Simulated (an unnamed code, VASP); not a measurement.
# MgZr2CdO6: VASP beside the unnamed code

```xyz
10
Lattice="2.5742 4.4587 0.0000 -2.5742 4.4587 0.0000 0.0000 -2.9724 5.6191" Properties=species:S:1:pos:R:3 pbc="T T T"
Cd    0.0000    0.0000    0.0000
Mg    0.0000    2.9724    2.8095
Zr    0.0000    0.0000    4.1047
Zr    0.0000    5.9449    1.5143
O    -0.0113    4.3258    4.7015
O    -1.1664    2.2860    4.7015
O     1.1777    2.3056    4.7015
O     0.0113    1.6191    0.9176
O     1.1664    3.6589    0.9176
O    -1.1777    3.6393    0.9176
```

Alike in both runs: task single point; functional PBE; k mesh 4 × 4 × 4; no spin polarisation.

```csv
,VASP,unnamed code
version,VASP 6.6.1,unnamed code
potentials or method,"VASP PAW PBE potentials, release 64 (Cd_sv_GW, Mg_sv, Zr_sv, O)",PAW plane waves
plane-wave cutoff (eV),840,420
occupations,"fermi-dirac, width 0.1 eV",fermi-dirac
valence electrons in the cell,90,90
```

|  | VASP | unnamed code | unnamed code less VASP |
| --- | --- | --- | --- |
| gap on the k mesh at the Fermi level (eV) | none | none | - |
| pressure (GPa) | 9.7 | 9.5 | -0.16 |
| traceless stress, the component that is largest in VASP (GPa) | -14.53 | -14.42 | +0.110 |
| rms of the force components (eV/Å) | 2.605 | 2.586 | -0.0188 |

Atom by atom the forces differ by 0.021 eV/Å (rms over components). A gap of «none» marks a metal or a gap that the smearing closes. The unnamed code's warnings: structure snapped to symmetry.

The k mesh is coarse, so the values compare programs but aren't converged.
